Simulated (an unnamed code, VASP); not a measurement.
## One calculation of ZnSe, two programs

```xyz
2
Lattice="0.0000 2.8908 2.8908 2.8908 0.0000 2.8908 2.8908 2.8908 0.0000" Properties=species:S:1:pos:R:3 pbc="T T T"
Zn    0.0000    0.0000    0.0000
Se    4.3362    4.3362    4.3362
```

Alike in both runs: task single point; functional LDA; k mesh 10 × 10 × 10; occupations gaussian, width 0.05 eV; no spin polarisation.

|  | VASP | unnamed code |
| --- | --- | --- |
| version | VASP 6.6.1 | unnamed code |
| potentials or method | VASP PAW LDA potentials, release 64 (Zn, Se), cutoff 520 eV | scalar-relativistic, plane waves, PAW |
| valence electrons in the cell | 18 | 28 |

```csv
,VASP,unnamed code,unnamed code less VASP
gap on the k mesh at the Fermi level (eV),0.83,0.80,-0.035
least direct gap on the mesh (eV),0.83,0.80,-0.035
pressure (GPa),-6.0,-6.3,-0.23
```

LDA's correlation is that of Perdew and Zunger in VASP and of Perdew and Wang (1992) in the unnamed code. VASP's potentials hold 18 valence electrons a cell and the unnamed code's 28, so a difference there can come from the potentials and not from the codes.

How long it took:

- unnamed code: 4.5 s of wall time on 1 thread of an Intel Xeon 6975P-C (Granite Rapids), started by `dft run input.yaml --threads 1 --pin off --max-ram 2048MiB --backend cpu --events-out ev --progress --plain --runs-dir out`.

Each time is that of a single run on a shared host, so it is rough. A time includes anything else that the run computed. The unnamed code was a development build. These times show the scale of the cost.
